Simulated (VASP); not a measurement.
A run of VASP 6.6.1 is set up as follows.

Contents of INCAR:

```
  PREC = Accurate
  ENCUT = 500
  EDIFF = 1E-6
  ISMEAR = 0
  SIGMA = 0.1
  LREAL = F
  LASPH = T
  NELM = 120
  ALGO = Normal
  ISIF = 2
  LWAVE = F
  LCHARG = F
  GGA = PS
  NBANDS = 12
  GGA_COMPAT = F
```

KPOINTS

```
Automatic mesh
0
Gamma
  8 8 8
```

File POSCAR:

```
Ti
1.0
   -1.6532500000      1.6532500000      1.6532500000
    1.6532500000     -1.6532500000      1.6532500000
    1.6532500000      1.6532500000     -1.6532500000
Ti
1
Direct
    0.0000000000      0.0000000000      0.0000000000
```

Potentials or basis: VASP PAW PBE potentials, release 64 (Ti_sv).

Run with:

```console
$ cat potpaw_PBE.64/Ti_sv/POTCAR > POTCAR
$ mpirun -np 1 vasp_std > vasp.out
```

**Question.** What does it give for the pressure?

**Answer.** -9.1 GPa.

**Question.** Predict the band gap on the k mesh.

**Answer.** Zero (bands 6 and 7 overlap by 1.54 eV).

Caveat: the cell stands under tension; the PAW data sets were made with another functional, which shifts forces and pressure a little.

Run time: the PBEsol single point behind this took 4.9 s (wall time) on one MPI rank of Intel Xeon 8481C. The host was shared with other jobs, which can slow a run.
